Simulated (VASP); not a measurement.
# PtPb (P6_3/mmc) in VASP: a series of runs, part 2 of 2

VASP 6.6.1. The steps go on from the part before.

### Step 5. Electric field gradients, LDA (20.91 Å³/atom)

This run uses another cell than the first one, of 20.91 Å³/atom.

INCAR

```
ALGO = Normal
EDIFF = 1E-8
ENCUT = 430
GGA_COMPAT = F
ISIF = 2
ISMEAR = -1
LASPH = T
LCHARG = F
LEFG = T
LREAL = F
LWAVE = F
NBANDS = 40
NELM = 120
PREC = Accurate
SIGMA = 0.05
```

KPOINTS

```
k-points
0
Gamma
  10 10 7
```

POSCAR

```
PtPb
1.0
    4.2214765254      0.0000000000      0.0000000000
   -2.1107382628      3.6559059125      0.0000000000
    0.0000000000      0.0000000000      5.4193814470
Pt Pb
2 2
Direct
    0.3333333333      0.6666666667      0.2500000000
    0.6666666667      0.3333333333      0.7500000000
    0.0000000000      0.0000000000      0.0000000000
    0.0000000000      0.0000000000      0.5000000000
```

Potentials or basis: VASP PAW LDA potentials, release 64 (Pt_sv_GW, Pb_d).

Command:

```console
> cat potpaw_LDA.64/Pt_sv_GW/POTCAR potpaw_LDA.64/Pb_d/POTCAR > POTCAR
> mpirun -np 1 vasp_std > vasp.out
```

OUTCAR:

```text
EDIFF = 1E-8
   ENCUT = 430
   ISIF = 2
   ISMEAR = -1
   LASPH = T
   LREAL = F
   NELM = 120
   PREC = Accurate

 ion  position               nearest neighbor table
   1  0.333  0.667  0.250-   3 2.79   4 2.79   3 2.79   4 2.79   3 2.79   4 2.79
   2  0.667  0.333  0.750-   3 2.79   4 2.79   3 2.79   4 2.79   3 2.79   4 2.79
   3  0.000  0.000  0.000-   4 2.71   4 2.71   1 2.79   2 2.79   2 2.79   1 2.79   2 2.79   1 2.79

   4  0.000  0.000  0.500-   3 2.71   3 2.71   1 2.79   2 2.79   2 2.79   1 2.79   2 2.79   1 2.79

  LATTYP: Found a hexagonal cell.
 ALAT       =     4.2214765254
 C/A-ratio  =     1.2837644399

  Lattice vectors:

 A1 = (   4.2214765254,   0.0000000000,   0.0000000000)
 A2 = (  -2.1107382628,   3.6559059125,   0.0000000000)
 A3 = (   0.0000000000,   0.0000000000,   5.4193814470)

Analysis of symmetry for initial positions (statically):
=====================================================================
 Subroutine PRICEL returns:
 Original cell was already a primitive cell.
[... 1238 lines left out ...]
     -0.00000      2.43727      1.35485         0.000000      0.000000      0.000000
      2.11074      1.21864      4.06454        -0.000000     -0.000000      0.000000
      0.00000      0.00000      0.00000         0.000000      0.000000      0.000000
      0.00000      0.00000      2.70969         0.000000      0.000000      0.000000
 -----------------------------------------------------------------------------------
    total drift:                                0.000000     -0.000000      0.000000

  FREE ENERGIE OF THE ION-ELECTRON SYSTEM (eV)
  ---------------------------------------------------
  free  energy   TOTEN  =       -21.2011129281 eV

  energy  without entropy=      -21.1817373478  energy(sigma->0) =      -21.19142514

 Electric field gradients (V/A^2)
---------------------------------------------------------------------
 ion       V_xx      V_yy      V_zz      V_xy      V_xz      V_yz
---------------------------------------------------------------------
   1     -18.205   -18.205    36.410    -0.000    -0.000     0.000
   2     -18.205   -18.205    36.410    -0.000     0.000    -0.000
   3      -4.717    -4.719     9.435    -0.002    -0.000     0.000
   4      -4.717    -4.719     9.435    -0.002     0.000    -0.000
---------------------------------------------------------------------

 Electric field gradients after diagonalization (V/A^2)
 (convention: |V_zz| > |V_xx| > |V_yy|)
----------------------------------------------------------------------
 ion       V_xx      V_yy      V_zz     asymmetry (V_yy - V_xx)/ V_zz
----------------------------------------------------------------------
   1     -18.205   -18.205    36.410       0.000
   2     -18.205   -18.205    36.410       0.000
   3      -4.720    -4.716     9.435       0.000
   4      -4.720    -4.716     9.435       0.000
----------------------------------------------------------------------

           NMR quadrupolar parameters

 Cq : quadrupolar parameter    Cq=e*Q*V_zz/h
 eta: asymmetry parameters     (V_yy - V_xx)/ V_zz
 Q  : nuclear electric quadrupole moment in mb (millibarn)
----------------------------------------------------------------------
 ion       Cq(MHz)       eta       Q (mb)
----------------------------------------------------------------------
   1       0.088       0.000       1.000
   2       0.088       0.000       1.000
   3       0.023       0.000       1.000
   4       0.023       0.000       1.000
----------------------------------------------------------------------
```

stdout:

```text
POSCAR found type information on POSCAR PtPb
 POSCAR found :  2 types and       4 ions
 scaLAPACK will be used
 LDA part: xc-table for (Slater(with rela. corr.)+CA(PZ))
 , standard interpolation
 POSCAR, INCAR and KPOINTS ok, starting setup
 FFT: planning ... GRIDC
 FFT: planning ... GRID_SOFT
 FFT: planning ... GRID
 WAVECAR not read
 entering main loop
ion   1

ion   2

ion   3

ion   4
```

It took 2.5 min on 1 thread of AMD EPYC 7R13 (Zen 3), shared host; peak memory 0.21 GiB.

Results:

```
Free energy                             : -21.2011 eV
Pressure                                : 8.2 GPa
Band gap on the k mesh                  : zero (bands 32 and 33 overlap by 3.00 eV)
Largest electric field gradient by atom : Pt +36.4; Pb +9.4 V/Å²
```

Electric field gradients, principal values (V/Å²):
```
atom    least   middle  greatest (by size)
1 Pt  -18.205  -18.205              36.410
2 Pt  -18.205  -18.205              36.410
3 Pb   -4.716   -4.720               9.435
4 Pb   -4.716   -4.720               9.435
```

Caveat: the stress differs along the axes, from -1 to 27 GPa; without QUAD_EFG the Cq values of the log hold for a quadrupole moment of 1 mb, not for the nuclei; spin-orbit coupling is left out, which moves the levels of the heavy elements.

### Step 6. Summary

| potentials or basis | cell | cutoff (eV) | gap on the mesh (eV) | pressure (GPa) |
| --- | --- | --- | --- | --- |
| VASP PAW LDA potentials, release 64 (Pt_sv_GW, Pb_d) | a = 4.333, b = 4.333, c = 5.563 Å, angles 90.0, 90.0, 120.0°, 4 atoms | 430 | none | -1.2 |
| VASP PAW LDA potentials, release 64 (Pt, Pb_d) | a = 4.193, b = 4.193, c = 5.382 Å, angles 90.0, 90.0, 120.0°, 4 atoms | 520 | none | 13.0 |
| VASP PAW LDA potentials, release 64 (Pt_sv_GW, Pb_d) | a = 4.221, b = 4.221, c = 5.419 Å, angles 90.0, 90.0, 120.0°, 4 atoms | 430 | none | 8.2 |

Alike in all rows: task electric field gradients; level LDA; no spin polarisation; k mesh 10 × 10 × 7; smearing fermi-dirac 0.05 eV.

Caveats: spin-orbit coupling is left out, which moves the levels of the heavy elements; the stress differs along the axes, from -9 to 14 GPa (at least some runs); the stress differs along the axes, from 3 to 32 GPa (at least some runs); the stress differs along the axes, from -1 to 27 GPa (at least some runs).

Absolute energies hang on the potentials; compare differences alone.
